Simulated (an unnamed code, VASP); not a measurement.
# Two plane-wave programs on WSe2

```
CELL_PARAMETERS angstrom
3.43165 0.00000 0.00000
-1.71583 2.97190 0.00000
0.00000 0.00000 13.67465
ATOMIC_POSITIONS crystal
W 0.33333 0.66667 0.25000
W 0.66667 0.33333 0.75000
Se 0.66667 0.33333 0.36882
Se 0.66667 0.33333 0.13118
Se 0.33333 0.66667 0.86882
Se 0.33333 0.66667 0.63118
```

Change from the starting cell: hydrostatic strain +4.0%.

Alike in both runs: task single point; functional r2SCAN; k mesh 12 × 12 × 2; no spin polarisation.

|  | VASP | unnamed code |
| --- | --- | --- |
| version | VASP 6.6.1 | unnamed code |
| potentials or method | VASP PAW PBE potentials, release 64 (W_sv, Se) | plane waves, PAW |
| plane-wave cutoff (eV) | 520 | 500 |
| occupations | gaussian, width 0.01 eV | fixed |
| valence electrons in the cell | 52 | 92 |

|  | VASP | unnamed code | unnamed code less VASP |
| --- | --- | --- | --- |
| gap on the k mesh at the Fermi level (eV) | 0.76 | 0.77 | +0.006 |
| pressure (GPa) | -4.6 | -4.9 | -0.23 |
| traceless stress, the component that is largest in VASP (GPa) | 4.46 | 4.44 | -0.021 |
| rms of the force components (eV/Å) | 0.003 | 0.014 | +0.0114 |

VASP's potentials were made for PBE, not for r2SCAN. Atom by atom the forces differ by 0.017 eV/Å (rms over components). VASP's potentials hold 52 valence electrons a cell and the unnamed code's 92, so a difference there can come from the potentials and not from the codes.

Neither program's run includes spin-orbit coupling.

Cost of the runs:

- unnamed code: 15 s of wall time on 2 threads of an AMD EPYC 7R13 (Zen 3), started by `dft run input.yaml --threads 2 --pin off --max-ram 29491MiB --backend cpu --events-out ev --progress --plain --runs-dir out`.

Each run was timed once on a shared host, so it is rough. A run may also have computed things that aren't shown. The unnamed code was a development build.
